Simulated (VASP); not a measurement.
# ZnSe (NiAs type) (P6_3/mmc) in VASP: relaxation of cell and atoms with PBE

Aim: the relaxation of cell and atoms of ZnSe (NiAs type) with PBE.

Program: VASP 6.6.1. These are calculated values, not measurements. Logs are shortened: lines on timing, memory, paths and dates and some standing lists are left out, and cuts for length are marked.

## 1. The cell of the first run

The structure is hexagonal, space group P6_3/mmc (No. 194). The conventional cell has a = 3.293 Å, b = 3.293 Å, c = 5.104 Å, α = 90.00°, β = 90.00°, γ = 120.00°. Zn (site symmetry -3m) has 6 Se at 2.29 Å and 2 Zn at 2.55 Å within 3.0 Å. Within 3.0 Å of Se (site symmetry -6m2) lie 6 Zn at 2.29 Å.

## 2. Relaxation of cell and atoms, PBE, target pressure 100 GPa, at which the enthalpy is minimised

Contents of INCAR:

```
  PREC = Accurate
  ENCUT = 600
  EDIFF = 1E-6
  ISMEAR = -1
  SIGMA = 0.1
  LREAL = False
  LASPH = True
  NELM = 100
  ALGO = Normal
  ISIF = 3
  LWAVE = False
  LCHARG = False
  GGA = PE
  IBRION = 2
  NSW = 60
  EDIFFG = -0.005
  PSTRESS = 1000.0
```

Contents of KPOINTS:

```
regular mesh
0
Gamma
  12 12 7
```

Contents of POSCAR:

```
ZnSe
1.0
    3.2931981127      0.0000000000      0.0000000000
   -1.6465990564      2.8519932253      0.0000000000
    0.0000000000      0.0000000000      5.1044570747
Zn Se
2 2
Direct
    0.0000000000      0.0000000000      0.0000000000
    0.0000000000      0.0000000000      0.5000000000
    0.3333333333      0.6666666667      0.2500000000
    0.6666666667      0.3333333333      0.7500000000
```

Potentials or basis: VASP PAW PBE potentials, release 64 (Zn, Se).

Started as:

```bash
$ cat potpaw_PBE.64/Zn/POTCAR potpaw_PBE.64/Se/POTCAR > POTCAR
$ mpirun -np 1 vasp_std > vasp.out
```

OUTCAR:

```text
PREC = Accurate
   ENCUT = 600
   EDIFF = 1E-6
   ISMEAR = -1
   LREAL = False
   LASPH = True
   NELM = 100
   ISIF = 3
   GGA = PE
   IBRION = 2
   NSW = 60
   EDIFFG = -0.005
   PSTRESS = 1000.0

 ion  position               nearest neighbor table
   1  0.000  0.000  0.000-   3 2.29   4 2.29   4 2.29   3 2.29   4 2.29   3 2.29   2 2.55   2 2.55

   2  0.000  0.000  0.500-   3 2.29   4 2.29   4 2.29   3 2.29   4 2.29   3 2.29   1 2.55   1 2.55

   3  0.333  0.667  0.250-   1 2.29   2 2.29   1 2.29   2 2.29   1 2.29   2 2.29
   4  0.667  0.333  0.750-   1 2.29   2 2.29   1 2.29   2 2.29   1 2.29   2 2.29

  LATTYP: Found a hexagonal cell.
 ALAT       =     3.2931981127
 C/A-ratio  =     1.5500000000

  Lattice vectors:

 A1 = (   3.2931981127,   0.0000000000,   0.0000000000)
 A2 = (  -1.6465990564,   2.8519932253,   0.0000000000)
 A3 = (   0.0000000000,   0.0000000000,   5.1044570747)

Analysis of symmetry for initial positions (statically):
=====================================================================
 Subroutine PRICEL returns:
 Original cell was already a primitive cell.

 Routine SETGRP: Setting up the symmetry group for a
 hexagonal supercell.

 Subroutine GETGRP returns: Found 24 space group operations
 (whereof 12 operations were pure point group operations)
 out of a pool of 24 trial point group operations.

The static configuration has the point symmetry D_3d.
 The point group associated with its full space group is D_6h.

Analysis of symmetry for dynamics (positions and initial velocities):
=====================================================================
 Subroutine PRICEL returns:
 Original cell was already a primitive cell.

 Routine SETGRP: Setting up the symmetry group for a
 hexagonal supercell.

 Subroutine GETGRP returns: Found 24 space group operations
 (whereof 12 operations were pure point group operations)
 out of a pool of 24 trial point group operations.

The dynamic configuration has the point symmetry D_3d.
 The point group associated with its full space group is D_6h.

 Subroutine INISYM returns: Found 24 space group operations
 (whereof 12 operations are pure point group operations),
 and found     1 'primitive' translations

----------------------------------------------------------------------------------------

[... 111 lines left out ...]
   ISMEAR =    -1;   SIGMA  =   0.10  broadening in eV -4-tet -1-fermi 0-gaus
   EFERMI_NEDOS =   21; number of points for ismear=-14 and -15
   IALGO  =     38    algorithm
   IMIX   =      4    mixing-type and parameters
     AMIX     =   0.40;   BMIX     =  1.00
     AMIX_MAG =   1.60;   BMIX_MAG =  1.00
  volume/ion in A,a.u.               =      11.99        80.88
  Fermi-wavevector in a.u.,A,eV,Ry     =   1.488003  2.811917 30.125364  2.214152
  Thomas-Fermi vector in A             =   2.601092
   LORBIT       =      0    0 simple, 1 ext, 2 COOP (PROOUT), +10 PAW based schemes
   GGA     = PE    functional components
   LHFCALC =     F    Hartree Fock is set to
   AEXX    =    0.0000 exact exchange contribution
   IVDW    =     0    specifies the selected vdW correction
   LEPSILON=     F    determine dielectric tensor
   LRPA    =     F    only Hartree local field effects (RPA)
 conjugate gradient relaxation of ions
 non-spin polarized calculation
  energy-cutoff  :      600.00
  volume of cell :       47.94
 maximum number of plane-waves:      1641
 NGX is ok and might be reduce to    28

--------------------------------------- Ionic step        1  -------------------------------------------

 number of electron      35.9999982 magnetization

 Free energy of the ion-electron system (eV)
  ---------------------------------------------------
  ext. energy  EPLUGINS =         0.00000000
  ---------------------------------------------------
  free energy    TOTEN  =        -4.27180823 eV

  energy without entropy =       -4.25982776  energy(sigma->0) =       -4.26581800

------------------------ aborting loop because EDIFF is reached ----------------------------------------

  FORCE on cell =-STRESS in cart. coord.  units (eV):
  Direction    XX          YY          ZZ          XY          YZ          ZX
  --------------------------------------------------------------------------------------
  -------------------------------------------------------------------------------------
  Total       30.9390483     30.9390483     34.9240616     -0.0000000     -0.0000000     -0.0000000
  in kB     1033.9549815   1033.9549815   1167.1305171     -0.0000000     -0.0000000     -0.0000000
  external PRESSURE =      78.3468267 kB  Pullay stress =    1000.0000000 kB
[... 103 lines left out ...]
  energy  without entropy=       -5.1234765865  energy(sigma->0) =       -5.12977998

  enthalpy is  TOTEN    =        25.6012258888 eV   P V=       30.7373092717

[... ionic steps 4 to 10 ...]

--------------------------------------- Ionic step       11  -------------------------------------------

 number of electron      36.0000019 magnetization

------------------------ aborting loop because EDIFF is reached ----------------------------------------
[... 75 lines left out ...]
--------------------------------------- Ionic step       13  -------------------------------------------

 number of electron      36.0000019 magnetization

 Free energy of the ion-electron system (eV)
  ---------------------------------------------------
  ext. energy  EPLUGINS =         0.00000000
  ---------------------------------------------------
  free energy    TOTEN  =        -4.80258395 eV

  energy without entropy =       -4.78885068  energy(sigma->0) =       -4.79571732

 E-fermi :   9.0416     XC(G=0): -12.7895

 val. band max:        8.9991588080   @ k =   0.0000   0.0000   0.2857
 cond. band min:       9.0943763985   @ k =   0.1667   0.0000   0.1429
 fundamental gap:      0.0952175905
 Fermi energy:         9.0416241243

 k-point     1 :       0.0000    0.0000    0.0000
  band No.  band energies     occupation
      1      -9.6698      2.00000
      2      -6.8197      2.00000
      3      -2.4576      2.00000
      4      -0.3718      2.00000
      5      -0.3718      2.00000
      6      -0.2108      2.00000
[... 589 lines left out ...]
     21      13.5007      0.00000
     22      14.5115      0.00000

 [... further k-points ...]

------------------------ aborting loop because EDIFF is reached ----------------------------------------

  FORCE on cell =-STRESS in cart. coord.  units (eV):
  Direction    XX          YY          ZZ          XY          YZ          ZX
  --------------------------------------------------------------------------------------
  -------------------------------------------------------------------------------------
  Total       30.2867151     30.2867151     30.2833658     -0.0000000      0.0000000      0.0000000
  in kB     1000.1309322   1000.1309322   1000.0203320     -0.0000001      0.0000000      0.0000000
  external PRESSURE =       0.0940655 kB  Pullay stress =    1000.0000000 kB
[... 23 lines left out ...]
  energy  without entropy=       -4.7888506833  energy(sigma->0) =       -4.79571732

  enthalpy is  TOTEN    =        25.4801661870 eV   P V=       30.2827501344

 reached required accuracy - stopping structural energy minimisation
```

OSZICAR:

```text
N       E                     dE             d eps       ncg     rms          rms(c)
DAV:   1     0.265247783250E+03    0.26525E+03   -0.20113E+04  3368   0.257E+03
DAV:   2     0.173968130841E+02   -0.24785E+03   -0.24202E+03  3402   0.445E+02
DAV:   3    -0.465398102642E+01   -0.22051E+02   -0.21679E+02  3974   0.127E+02
DAV:   4    -0.505705560653E+01   -0.40307E+00   -0.40245E+00  3698   0.167E+01
[... 102 lines left out ...]
       N       E                     dE             d eps       ncg     rms          rms(c)
DAV:   1    -0.480259163933E+01   -0.10613E-02   -0.25659E-04  4046   0.151E-01    0.219E-02
DAV:   2    -0.480258677604E+01    0.48633E-05   -0.16125E-05  3872   0.898E-02    0.124E-02
DAV:   3    -0.480258420108E+01    0.25750E-05   -0.17228E-06  2676   0.268E-02    0.419E-03
DAV:   4    -0.480258394735E+01    0.25372E-06   -0.77467E-07  1714   0.105E-02
  13 F= 0.25480166E+02 E0= 0.25487033E+02  d E =-.120846E-04
```

CONTCAR:

```text
ZnSe
   1.00000000000000
     3.1898542832331493   -0.0000000002046564   -0.0000000000000000
    -1.5949271418422433    2.7624948438078829    0.0000000000000000
    -0.0000000000000000    0.0000000000000000    5.5059666324359240
  Zn              Se
     2     2
Direct
     0.0000000000000000    0.0000000000000000    0.0000000000000000
     0.0000000000000000    0.0000000000000000    0.5000000000000000
     0.3333333332999970    0.6666666667000030    0.2500000000000000
     0.6666666667000030    0.3333333332999970    0.7500000000000000

  0.00000000E+00  0.00000000E+00  0.00000000E+00
  0.00000000E+00  0.00000000E+00  0.00000000E+00
  0.00000000E+00  0.00000000E+00  0.00000000E+00
  0.00000000E+00  0.00000000E+00  0.00000000E+00
```

Wall time 5.6 min (1 thread of Intel Xeon 6975P-C (Granite Rapids), shared host); peak memory 0.25 GiB.

What came out:

- Free energy: -4.8026 eV
- Relaxed volume: 12.13 Å³/atom
- Relaxed cell: a = 3.190 Å, b = 3.190 Å, c = 5.506 Å, α = 90.00°, β = 90.00°, γ = 120.00°
- Space group after relaxing (to 0.1 Å): P6_3/mmc (No. 194)
- Energy change on relaxing (the run minimises the enthalpy): -132.7 meV/atom
- Ionic steps: 13
- Pressure after relaxing: 100.0 GPa
- Band gap on the k mesh: zero (bands 18 and 19 overlap by 1.65 eV)

The path:
| step | energy change (eV) | largest force (eV/Å) | pressure (GPa) | volume (Å³) |
| --- | --- | --- | --- | --- |
| 1 | 0.0000 | 0.0000 | 107.83 | 47.94 |
| 2 | -2.4073 | 0.0000 | 73.44 | 52.09 |
| 3 | -0.8643 | 0.0000 | 95.55 | 49.25 |
| 4 | -0.7575 | 0.0000 | 97.14 | 48.92 |
| 5 | -0.5948 | 0.0000 | 99.00 | 48.62 |
| 6 | -0.6043 | 0.0000 | 98.78 | 48.64 |
| 7 | -0.2142 | 0.0000 | 104.74 | 48.02 |
| 8 | -0.5294 | 0.0000 | 100.08 | 48.52 |
| 9 | -0.5359 | 0.0000 | 99.92 | 48.53 |
| 10 | -0.5342 | 0.0000 | 99.99 | 48.52 |
| 11 | -0.5327 | 0.0000 | 99.94 | 48.52 |
| 12 | -0.5297 | 0.0000 | 99.94 | 48.52 |
| 13 | -0.5308 | 0.0000 | 100.01 | 48.52 |

Final structure:
```yaml
crystal:
  lattice:
    - [3.18985, 0.00000, 0.00000]
    - [-1.59493, 2.76249, 0.00000]
    - [0.00000, 0.00000, 5.50597]
  atoms:
    - { symbol: Zn, position: [0.00000, 0.00000, 0.00000] }
    - { symbol: Zn, position: [0.00000, 0.00000, 0.50000] }
    - { symbol: Se, position: [0.33333, 0.66667, 0.25000] }
    - { symbol: Se, position: [0.66667, 0.33333, 0.75000] }
```

Caveat: the cell is relaxed towards a set pressure, so the run minimises the enthalpy, not the energy.

The gap in the log of VASP goes by the Fermi energy; the results here count the filled bands.